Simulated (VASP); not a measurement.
# La2Nb3 (P4/mmm) in VASP: single point with PBE

Aim: the single point of La2Nb3 with PBE.

Program: VASP 6.6.1. These are calculated values, not measurements. Logs are shortened: lines on timing, memory, paths and dates and some standing lists are left out, and cuts for length are marked.

### Step 1. The cell of the first run

The structure is tetragonal, space group P4/mmm (No. 123). The conventional cell has a = 5.084 Å, b = 5.084 Å, c = 5.249 Å, α = 90.00°, β = 90.00°, γ = 90.00°. La (site symmetry mmm) has 4 Nb at 2.54 to 2.62 Å within 3.4 Å. Nb (site symmetry mmm) has 2 La at 2.62 Å and 8 Nb at 3.59 to 3.65 Å within 3.7 Å. Nb (site symmetry 4/mmm) has 4 La at 2.54 Å within 3.4 Å.

The cell was generated, and may not be a known phase.

### Step 2. Single point, PBE

File INCAR:

```
SYSTEM = La2Nb3
PREC = Accurate
ENCUT = 500
EDIFF = 1E-6
ISMEAR = 0
SIGMA = 0.2
LREAL = .FALSE.
LASPH = .TRUE.
NELM = 200
ALGO = Normal
ISIF = 2
LWAVE = .FALSE.
LCHARG = .TRUE.
GGA = PE
LELF = .TRUE.
LVHAR = .TRUE.
NBANDS = 38
GGA_COMPAT = .FALSE.
LMAXMIX = 6
```

File KPOINTS:

```
regular mesh
0
G
  3 3 3
  0 0 0
```

File POSCAR:

```
La2Nb3
1.0
    5.0837795833      0.0000000000      0.0000000000
    0.0000000000      5.0837795833      0.0000000000
    0.0000000000      0.0000000000      5.2489887467
La Nb
2 3
Direct
    0.0000000000      0.5000000000      0.0000000000
    0.5000000000      0.0000000000      0.0000000000
    0.0000000000      0.5000000000      0.5000000000
    0.5000000000      0.0000000000      0.5000000000
    0.5000000000      0.5000000000      0.0000000000
```

Potentials or basis: VASP PAW PBE potentials, release 64 (La, Nb_sv).

The run is started by

```
$ cat potpaw_PBE.64/La/POTCAR potpaw_PBE.64/Nb_sv/POTCAR > POTCAR
$ mpirun -np 1 vasp_std > vasp.out
```

OUTCAR:

```text
SYSTEM = La2Nb3
   PREC = Accurate
   ENCUT = 500
   EDIFF = 1E-6
   ISMEAR = 0
   LREAL = .FALSE.
   LASPH = .TRUE.
   NELM = 200
   ISIF = 2
   GGA = PE

 ion  position               nearest neighbor table
   1  0.000  0.500  0.000-   5 2.54   5 2.54   3 2.62   3 2.62   2 3.59   2 3.59   2 3.59   2 3.59

   2  0.500  0.000  0.000-   5 2.54   5 2.54   4 2.62   4 2.62   1 3.59   1 3.59   1 3.59   1 3.59

   3  0.000  0.500  0.500-   1 2.62   1 2.62
   4  0.500  0.000  0.500-   2 2.62   2 2.62
   5  0.500  0.500  0.000-   1 2.54   2 2.54   2 2.54   1 2.54

  LATTYP: Found a simple tetragonal cell.
 ALAT       =     5.0837795833
 C/A-ratio  =     1.0324973105

  Lattice vectors:

 A1 = (   5.0837795833,   0.0000000000,   0.0000000000)
 A2 = (   0.0000000000,   5.0837795833,   0.0000000000)
 A3 = (   0.0000000000,   0.0000000000,   5.2489887467)

Analysis of symmetry for initial positions (statically):
=====================================================================
 Subroutine PRICEL returns:
 Original cell was already a primitive cell.

 Routine SETGRP: Setting up the symmetry group for a
 simple tetragonal supercell.

 Subroutine GETGRP returns: Found 16 space group operations
 (whereof 16 operations were pure point group operations)
 out of a pool of 16 trial point group operations.

The static configuration has the point symmetry D_4h.

Analysis of symmetry for dynamics (positions and initial velocities):
=====================================================================
 Subroutine PRICEL returns:
 Original cell was already a primitive cell.

 Routine SETGRP: Setting up the symmetry group for a
 simple tetragonal supercell.

 Subroutine GETGRP returns: Found 16 space group operations
 (whereof 16 operations were pure point group operations)
 out of a pool of 16 trial point group operations.

The dynamic configuration has the point symmetry D_4h.

 Subroutine INISYM returns: Found 16 space group operations
 (whereof 16 operations are pure point group operations),
 and found     1 'primitive' translations

----------------------------------------------------------------------------------------

                                     Primitive cell

  volume of cell :     135.6591

  direct lattice vectors                    reciprocal lattice vectors
     5.083779583  0.000000000  0.000000000     0.196704043  0.000000000  0.000000000
[... 67 lines left out ...]
   ISPIN  =      1    spin polarized calculation?
   LNONCOLLINEAR =      F non collinear calculations
   LSORBIT =      F    spin-orbit coupling
   LASPH  =      T    aspherical Exc in radial PAW
   ENCUT  =  500.0 eV  36.75 Ry    6.06 a.u.   9.27  9.27  9.57*2*pi/ulx,y,z
   NELM   =    200;   NELMIN=  2; NELMDL= -5     # of ELM steps
   EDIFF  = 0.1E-05   stopping-criterion for ELM
   LREAL  =      F    real-space projection
[... 7 lines left out ...]
   TEBEG  =    0.0;   TEEND  =   0.0 temperature during run
   PSTRESS=    0.0 pullay stress
   NELECT =      61.0000    total number of electrons
   NUPDOWN=      -1.0000    fix difference up-down
   EMIN   =  10.00;   EMAX   =-10.00  energy-range for DOS
   EFERMI =   0.00;   METHOD = LEGACY
   ISMEAR =     0;   SIGMA  =   0.20  broadening in eV -4-tet -1-fermi 0-gaus
   EFERMI_NEDOS =   21; number of points for ismear=-14 and -15
   IALGO  =     38    algorithm
   IMIX   =      4    mixing-type and parameters
     AMIX     =   0.40;   BMIX     =  1.00
     AMIX_MAG =   1.60;   BMIX_MAG =  1.00
  volume/ion in A,a.u.               =      27.13       183.09
  Fermi-wavevector in a.u.,A,eV,Ry     =   1.254205  2.370103 21.402364  1.573029
  Thomas-Fermi vector in A             =   2.388021
   LORBIT       =      0    0 simple, 1 ext, 2 COOP (PROOUT), +10 PAW based schemes
   GGA     = PE    functional components
   LHFCALC =     F    Hartree Fock is set to
   AEXX    =    0.0000 exact exchange contribution
   IVDW    =     0    specifies the selected vdW correction
   LEPSILON=     F    determine dielectric tensor
   LRPA    =     F    only Hartree local field effects (RPA)
 non-spin polarized calculation
 Gauss-broadening in eV      SIGMA  =   0.20
  energy-cutoff  :      500.00
  volume of cell :      135.66
 maximum number of plane-waves:      3462
 NGX is ok and might be reduce to    40

 number of electron      60.9999996 magnetization

 Free energy of the ion-electron system (eV)
  ---------------------------------------------------
  ext. energy  EPLUGINS =         0.00000000
  ---------------------------------------------------
  free energy    TOTEN  =       -30.89199409 eV

  energy without entropy =      -30.68436982  energy(sigma->0) =      -30.78818195

 E-fermi :   8.3075     XC(G=0): -10.3591

 val. band max:        8.3074097803   @ k =   0.3333   0.3333   0.3333
 cond. band min:       8.3451548908   @ k =   0.3333   0.3333   0.3333
 fundamental gap:      0.0377451105
 Fermi energy:         8.3075153872

 k-point     1 :       0.0000    0.0000    0.0000
  band No.  band energies     occupation
      1     -46.7782      2.00000
      2     -46.7671      2.00000
      3     -46.3648      2.00000
      4     -23.7970      2.00000
      5     -23.6327      2.00000
      6     -23.1756      2.00000
[... 235 lines left out ...]
     37       9.6958      0.00000
     38       9.8136      0.00000

------------------------ aborting loop because EDIFF is reached ----------------------------------------

  FORCE on cell =-STRESS in cart. coord.  units (eV):
  Direction    XX          YY          ZZ          XY          YZ          ZX
  --------------------------------------------------------------------------------------
  -------------------------------------------------------------------------------------
  Total        0.1134083      0.1134083      0.3776108      0.0000000      0.0000000     -0.0000000
  in kB        1.3393879      1.3393879      4.4597026      0.0000000      0.0000000     -0.0000000
  external PRESSURE =       2.3794928 kB  Pullay stress =       0.0000000 kB

 VOLUME and BASIS-vectors are now :
 -----------------------------------------------------------------------------
  energy-cutoff  :      500.00
  volume of cell :      135.66
      direct lattice vectors                 reciprocal lattice vectors
     5.083779583  0.000000000  0.000000000     0.196704043  0.000000000  0.000000000
     0.000000000  5.083779583  0.000000000     0.000000000  0.196704043  0.000000000
     0.000000000  0.000000000  5.248988747     0.000000000  0.000000000  0.190512887

 POSITION                                       TOTAL-FORCE (eV/Angst)
 -----------------------------------------------------------------------------------
      0.00000      2.54189      0.00000         0.000000      0.000000      0.000000
      2.54189      0.00000      0.00000         0.000000      0.000000      0.000000
      0.00000      2.54189      2.62449         0.000000      0.000000      0.000000
      2.54189      0.00000      2.62449         0.000000      0.000000      0.000000
      2.54189      2.54189      0.00000         0.000000      0.000000      0.000000
 -----------------------------------------------------------------------------------
    total drift:                                0.000000      0.000000     -0.000000

  FREE ENERGIE OF THE ION-ELECTRON SYSTEM (eV)
  ---------------------------------------------------
  free  energy   TOTEN  =       -30.8919940856 eV

  energy  without entropy=      -30.6843698226  energy(sigma->0) =      -30.78818195
```

OSZICAR:

```text
N       E                     dE             d eps       ncg     rms          rms(c)
DAV:   1     0.100693520210E+04    0.10069E+04   -0.24836E+04   464   0.222E+03
DAV:   2     0.148432792290E+03   -0.85850E+03   -0.82495E+03   600   0.551E+02
DAV:   3    -0.265487896536E+01   -0.15109E+03   -0.14776E+03   672   0.296E+02
DAV:   4    -0.309151375439E+02   -0.28260E+02   -0.27048E+02   820   0.894E+01
DAV:   5    -0.376227963051E+02   -0.67077E+01   -0.60251E+01   912   0.363E+01    0.206E+01
DAV:   6    -0.401808536419E+02   -0.25581E+01   -0.33370E+02   888   0.116E+02    0.211E+01
DAV:   7    -0.322468619671E+02    0.79340E+01   -0.76571E+01   864   0.591E+01    0.875E+00
DAV:   8    -0.312420834180E+02    0.10048E+01   -0.77577E+00   888   0.205E+01    0.581E+00
DAV:   9    -0.308809600351E+02    0.36112E+00   -0.43272E+00   808   0.148E+01    0.220E+00
DAV:  10    -0.308911235781E+02   -0.10164E-01   -0.85566E-01   880   0.556E+00    0.784E-01
DAV:  11    -0.308913679660E+02   -0.24439E-03   -0.13010E-01   896   0.275E+00    0.532E-01
DAV:  12    -0.308915625045E+02   -0.19454E-03   -0.21263E-02   880   0.990E-01    0.353E-01
DAV:  13    -0.308920179868E+02   -0.45548E-03   -0.64798E-03   816   0.586E-01    0.853E-02
DAV:  14    -0.308919587362E+02    0.59251E-04   -0.20805E-03   880   0.317E-01    0.282E-02
DAV:  15    -0.308919895521E+02   -0.30816E-04   -0.46420E-04   832   0.129E-01    0.186E-02
DAV:  16    -0.308919906668E+02   -0.11146E-05   -0.12294E-04   808   0.707E-02    0.400E-03
DAV:  17    -0.308919935478E+02   -0.28810E-05   -0.31402E-05   768   0.244E-02    0.195E-03
DAV:  18    -0.308919940856E+02   -0.53782E-06   -0.72304E-06   458   0.128E-02
   1 F= -.30891994E+02 E0= -.30788182E+02  d E =-.207624E+00
```

It took 72 s on 1 thread of Intel Xeon (Emerald Rapids), shared host; peak memory 0.25 GiB.

Results:

* Free energy: -30.8920 eV
* Pressure: 0.2 GPa
* Band gap on the k mesh: zero (an odd number of electrons rules out a gap without spin polarisation)

Stress tensor (GPa, compression positive):
```
0.13 0.00 0.00
0.00 0.13 0.00
0.00 0.00 0.45
```

Caveat: the k points lie up to 0.41 Å⁻¹ apart, too coarse for converged energies and pressures of a metal; spin-orbit coupling is left out, which moves the levels of the heavy elements.

The gap in the log of VASP goes by the Fermi energy; the results here count the filled bands.